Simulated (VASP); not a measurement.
# TiO2 (R-3m) in VASP: further runs, part 2 of 2

VASP 6.6.1. Earlier steps stand in the parts before.

### Step 3. Single point, PBE+D3(BJ)+U (11.76 Å³/atom)

The input, INCAR:

```
PREC = Accurate ; ENCUT = 520
EDIFF = 1E-7 ; ISMEAR = 0
SIGMA = 0.05 ; LREAL = False
LASPH = True ; NELM = 150
ALGO = Normal ; ISIF = 2
LWAVE = False ; LCHARG = True
LMAXMIX = 4 ; LDAU = True
LDAUTYPE = 2 ; LDAUL = 2 -1
LDAUU = 4 0 ; LDAUJ = 0 0
LDAUPRINT = 1 ; GGA = PE
IVDW = 12 ; LELF = True
LVHAR = True ; NBANDS = 19
```

The input, KPOINTS:

```
Automatic mesh
0
Gamma
  12 12 12
```

The input, POSCAR:

```
TiO2
1.0
    1.4335374938      0.8276532579      4.9575549303
   -1.4335374938      0.8276532579      4.9575549303
    0.0000000000     -1.6553065159      4.9575549303
Ti O
1 2
Direct
    0.0000000000      0.0000000000      0.0000000000
    0.6017580785      0.6017580785      0.6017580785
    0.3982419215      0.3982419215      0.3982419215
```

Potentials or basis: VASP PAW PBE potentials, release 64 (Ti_sv, O).

On the command line:

```sh
> cat potpaw_PBE.64/Ti_sv/POTCAR potpaw_PBE.64/O/POTCAR > POTCAR
> mpirun -np 1 vasp_std > vasp.out
```

Wall time 2.4 min (1 thread of Intel Xeon 6975P-C (Granite Rapids), shared host); peak memory 0.32 GiB.

It converged, with:

```yaml
Free_energy: -23.9692 eV
Pressure: 27.7 GPa
Largest_force: 1.627 eV/Å
Band_gap_on_the_k_mesh: 3.47 eV (least direct gap 3.76 eV)
Dispersion_energy_per_atom: -0.211 eV
```

Forces on the atoms (eV/Å):
```
Ti   0.000  0.000  0.000
O    0.000  0.000 -1.627
O    0.000  0.000  1.627
```

Stress tensor (GPa, compression positive):
```
34.89  0.00  0.00
 0.00 34.89  0.00
 0.00  0.00 13.21
```

Levels at points of the mesh, in eV from the valence-band top:
```
           k point  band 10  band 11  band 12  band 13  band 14  band 15
(0.00, 0.00, 0.00)    -0.52    -0.39    -0.39     3.47     3.47     5.20
(0.50, 0.00, 0.00)    -1.92    -1.36    -1.18     3.51     4.76     4.89
(0.50, 0.50, 0.00)    -2.27    -1.41    -0.77     3.49     4.77     4.87
(0.50, 0.50, 0.50)    -1.53    -0.34    -0.34     3.47     3.47     5.36
```

Eigenvalues of the final occupation matrices:
```tsv
site	spin	trace	eigenvalues
site 1 d	1	0.90	0.10 0.11 0.11 0.29 0.29
site 1 d	2	0.90	0.10 0.11 0.11 0.29 0.29
```

Caveat: the stress differs along the axes, from 13 to 35 GPa; forces of over 1 eV/Å act on the atoms, so gaps and moduli don't describe the material at rest.

### Step 4. Single point, PBE+D3(BJ)+U (11.76 Å³/atom)

The input, INCAR:

```
PREC     = Accurate       # precision mode
ENCUT    = 520            # plane-wave cutoff, eV
EDIFF    = 1E-6           # SCF threshold, eV
ISMEAR   = 0              # smearing method
SIGMA    = 0.05           # smearing width, eV
LREAL    = False          # projectors in reciprocal space
LASPH    = True           # aspherical terms in the spheres
NELM     = 150            # most SCF steps
ALGO     = Normal         # electronic algorithm
ISIF     = 2              # what is computed and relaxed
LWAVE    = False          # write WAVECAR
LCHARG   = False          # write CHGCAR
LMAXMIX  = 4              # l up to which the mixer works
LDAU     = True           # DFT+U
LDAUTYPE = 2            
LDAUL    = 2 -1           # shell
LDAUU    = 4 0            # U, eV
LDAUJ    = 0 0          
LDAUPRINT= 1            
GGA      = PE             # functional
IVDW     = 12             # dispersion correction
NBANDS   = 19             # bands
```

KPOINTS is that of step 3.

The input, POSCAR:

```
TiO2
1.0
    1.3767220016      0.7948508182      5.3751816015
   -1.3767220016      0.7948508182      5.3751816015
    0.0000000000     -1.5897016364      5.3751816015
Ti O
1 2
Direct
    0.0000000000      0.0000000000      0.0000000000
    0.6017580785      0.6017580785      0.6017580785
    0.3982419215      0.3982419215      0.3982419215
```

On the command line:

```sh
> cat potpaw_PBE.64/Ti_sv/POTCAR potpaw_PBE.64/O/POTCAR > POTCAR
> mpirun -np 1 vasp_std > vasp.out
```

It took 3.7 min on 1 thread of Intel Xeon 6975P-C (Granite Rapids), shared host; peak memory 0.33 GiB.

It converged, with:

| Quantity | Value |
| --- | --- |
| Free energy | -23.3772 eV |
| Pressure | 37.5 GPa |
| Largest force | 1.014 eV/Å |
| Band gap on the k mesh | 3.26 eV (least direct gap 3.79 eV) |
| Dispersion energy per atom | -0.211 eV |

Forces on the atoms (eV/Å):
```
Ti   0.000  0.000  0.000
O    0.000  0.000 -1.014
O    0.000  0.000  1.014
```

Stress tensor (GPa, compression positive):
```
52.57  0.00  0.00
 0.00 52.57  0.00
 0.00  0.00  7.27
```

Levels at points of the mesh, in eV from the valence-band top:
| k point | band 9 | band 10 | band 11 | band 12 | band 13 | band 14 | band 15 | band 16 |
| --- | --- | --- | --- | --- | --- | --- | --- | --- |
| (0.00, 0.00, 0.00) | -3.38 | -0.67 | -0.02 | -0.02 | 3.81 | 3.81 | 5.11 | 7.51 |
| (0.50, 0.00, 0.00) | -2.84 | -2.25 | -1.08 | -0.86 | 3.29 | 5.44 | 5.79 | 7.88 |
| (0.50, 0.50, 0.00) | -2.89 | -2.45 | -0.88 | -0.81 | 3.26 | 5.44 | 5.78 | 7.91 |
| (0.50, 0.50, 0.50) | -3.39 | -1.36 | 0.00 | 0.00 | 3.81 | 3.81 | 5.38 | 7.50 |

Eigenvalues of the final occupation matrices:
```
    site  spin  trace               eigenvalues
site 1 d     1   0.94  0.11 0.12 0.12 0.30 0.30
site 1 d     2   0.94  0.11 0.12 0.12 0.30 0.30
```

Caveat: the stress differs along the axes, from 7 to 53 GPa; forces of over 1 eV/Å act on the atoms, so gaps and moduli don't describe the material at rest. A k mesh can miss the band edges.

### Step 5. Single point, PBE+D3(BJ)+U (11.76 Å³/atom)

The input, INCAR:

```
SYSTEM = TiO2
  PREC = Accurate
  ENCUT = 520
  EDIFF = 1E-6
  ISMEAR = 0
  SIGMA = 0.05
  LREAL = .False.
  LASPH = .True.
  NELM = 150
  ALGO = Normal
  ISIF = 2
  LWAVE = .False.
  LCHARG = .False.
  LMAXMIX = 4
  LDAU = .True.
  LDAUTYPE = 2
  LDAUL = 2 -1
  LDAUU = 4 0
  LDAUJ = 0 0
  LDAUPRINT = 1
  GGA = PE
  IVDW = 12
  NBANDS = 19
```

The input, KPOINTS:

```
Automatic mesh
0
Gamma
  12 12 12
  0 0 0
```

The input, POSCAR:

```
TiO2
1.0
    1.5543118932      0.8973823899      4.2170554079
   -1.5543118932      0.8973823899      4.2170554079
    0.0000000000     -1.7947647799      4.2170554079
Ti O
1 2
Direct
    0.0000000000      0.0000000000      0.0000000000
    0.6017580785      0.6017580785      0.6017580785
    0.3982419215      0.3982419215      0.3982419215
```

Potentials or basis: VASP PAW PBE potentials, release 64 (Ti_sv, O).

On the command line:

```sh
> cat potpaw_PBE.64/Ti_sv/POTCAR potpaw_PBE.64/O/POTCAR > POTCAR
> mpirun -np 1 vasp_std > vasp.out
```

OUTCAR:

```text
SYSTEM = TiO2
   PREC = Accurate
   ENCUT = 520
   EDIFF = 1E-6
   ISMEAR = 0
   LREAL = .False.
   LASPH = .True.
   NELM = 150
   ISIF = 2
   GGA = PE
   IVDW = 12
 IVDW          = 12

 ion  position               nearest neighbor table
   1  0.000  0.000  0.000-   2 1.97   3 1.97   2 1.97   2 1.97   3 1.97   3 1.97
   2  0.602  0.602  0.602-   1 1.97   1 1.97   1 1.97
   3  0.398  0.398  0.398-   1 1.97   1 1.97   1 1.97

  LATTYP: Found a trigonal (rhomboedric) cell.
 ALAT       =     4.5830925071
 COS(alpha) =     0.7699675583

  Lattice vectors:
[... 757 lines left out ...]

 Edisp (eV)   -0.64331

 E8    (eV) :    -0.2532

  FORCE on cell =-STRESS in cart. coord.  units (eV):
  Direction    XX          YY          ZZ          XY          YZ          ZX
  --------------------------------------------------------------------------------------
  -------------------------------------------------------------------------------------
  Total       0.18637     0.18637     4.69111     0.00000    -0.00000     0.00000
  in kB       8.46087     8.46087   212.96585     0.00000    -0.00000     0.00000
  external pressure =       76.63 kB  Pullay stress =        0.00 kB

 VOLUME and BASIS-vectors are now :
 -----------------------------------------------------------------------------
  energy-cutoff  :      520.00
  volume of cell :       35.29
      direct lattice vectors                 reciprocal lattice vectors
     1.554311893  0.897382390  4.217055408     0.321685758  0.185725359  0.079044096
    -1.554311893  0.897382390  4.217055408    -0.321685758  0.185725359  0.079044096
     0.000000000 -1.794764780  4.217055408     0.000000000 -0.371450718  0.079044096

 POSITION                                       TOTAL-FORCE (eV/Angst)
 -----------------------------------------------------------------------------------
      0.00000      0.00000      0.00000         0.000000     -0.000000     -0.000000
      0.00000     -0.00000      7.61294        -0.000000      0.000000     -1.585019
      0.00000     -0.00000      5.03822        -0.000000     -0.000000      1.585019
 -----------------------------------------------------------------------------------
    total drift:                                0.000000      0.000000     -0.000000

  FREE ENERGIE OF THE ION-ELECTRON SYSTEM (eV)
  ---------------------------------------------------
  free  energy   TOTEN  =       -23.9830899968 eV

  energy  without entropy=      -23.9830899968  energy(sigma->0) =      -23.98309000
```

stdout:

```text
POSCAR found type information on POSCAR TiO
 POSCAR found :  2 types and       3 ions
 scaLAPACK will be used
 LDA part: xc-table for (Slater+PW92), standard interpolation
 POSCAR, INCAR and KPOINTS ok, starting setup
 FFT: planning ... GRIDC
 FFT: planning ... GRID_SOFT
 FFT: planning ... GRID
 WAVECAR not read
 entering main loop
```

It took 4 min on 1 thread of Intel Xeon 6975P-C (Granite Rapids), shared host; peak memory 0.29 GiB.

Results:

| Quantity | Value |
| --- | --- |
| Free energy | -23.9831 eV |
| Pressure | 7.7 GPa |
| Largest force | 1.585 eV/Å |
| Band gap on the k mesh | 2.47 eV (least direct gap 2.88 eV) |
| Dispersion energy per atom | -0.214 eV |

Forces on the atoms (eV/Å):
```
Ti   0.000  0.000  0.000
O    0.000  0.000 -1.585
O    0.000  0.000  1.585
```

Eigenvalues of the final occupation matrices:
| site | spin | trace | eigenvalues |
| --- | --- | --- | --- |
| site 1 d | 1 | 0.81 | 0.09 0.09 0.09 0.27 0.27 |
| site 1 d | 2 | 0.81 | 0.09 0.09 0.09 0.27 0.27 |

Caveat: the stress differs along the axes, from 1 to 21 GPa; forces of over 1 eV/Å act on the atoms, so gaps and moduli don't describe the material at rest.

### Step 6. Summary

| cell | gap on the mesh (eV) | pressure (GPa) | largest force (eV/Å) |
| --- | --- | --- | --- |
| a = 4.886 Å, angles 35.6°, 3 atoms | 3.03 | 17.5 | 1.83 |
| a = 5.227 Å, angles 31.8°, 3 atoms | 3.47 | 27.7 | 1.63 |
| a = 5.605 Å, angles 28.4°, 3 atoms | 3.26 | 37.5 | 1.01 |
| a = 4.583 Å, angles 39.6°, 3 atoms | 2.47 | 7.7 | 1.59 |

Alike in all rows: task single point; level PBE+D3(BJ)+U; potentials or basis VASP PAW PBE potentials, release 64 (Ti_sv, O); no spin polarisation; Ti d U = 4.0 eV; k mesh 12 × 12 × 12; cutoff (eV) 520; smearing gaussian 0.05 eV.

Caveats: forces of over 1 eV/Å act on the atoms, so gaps and moduli don't describe the material at rest; the cell stands under pressure (at least some runs); the stress differs along the axes, from 13 to 35 GPa (at least some runs); the stress differs along the axes, from 7 to 53 GPa (at least some runs); the stress differs along the axes, from 1 to 21 GPa (at least some runs).

Total energies depend on the potentials used, so only differences within one code and one set of settings carry meaning.
